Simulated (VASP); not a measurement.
A run of VASP 6.6.1 is set up as follows.

Contents of INCAR:

```
SYSTEM = InGaAs
  PREC = Accurate
  ENCUT = 400
  EDIFF = 1E-6
  ISMEAR = 0
  SIGMA = 0.05
  LREAL = .False.
  LASPH = .True.
  NELM = 200
  ALGO = Normal
  ISIF = 2
  LWAVE = .False.
  LCHARG = .False.
  ISPIN = 2
  MAGMOM = 0 0 1
  LORBIT = 11
  LDIPOL = .True.
  IDIPOL = 3
  DIPOL = 0.5 0.5 0.321
  GGA = PE
  IVDW = 12
  NBANDS = 26
  GGA_COMPAT = .False.
  NELMDL = -8
```

Contents of KPOINTS:

```
regular mesh
0
Gamma
  6 6 1
  0 0 0
```

File POSCAR:

```
InGaAs
1.0
    4.3353547912      0.0000000000      0.0000000000
   -2.1676773956      3.7545273836      0.0000000000
    0.0000000000      0.0000000000     17.6695326066
In As Ga
1 1 1
Direct
    0.3333333333      0.6666666667      0.2642702957
    0.6666666667      0.3333333333      0.2263783706
    0.6666666667      0.3333333333      0.4731043425
```

Potentials or basis: VASP PAW PBE potentials, release 64 (In_d, As, Ga_d).

Run with:

```bash
$ cat potpaw_PBE.64/In_d/POTCAR potpaw_PBE.64/As/POTCAR potpaw_PBE.64/Ga_d/POTCAR > POTCAR
$ mpirun -np 1 vasp_std > vasp.out
```

(1) Predict the dispersion energy per atom.

(2) What does it give for the net moment?

Answers

(1) -0.180 eV.

(2) 0.00 μB per cell.

Time and hardware: the PBE+D3(BJ) single point behind this (3 atoms in its input) took 6.8 min of wall time on one MPI rank of Intel Xeon 8259CL. The host was shared with other jobs.
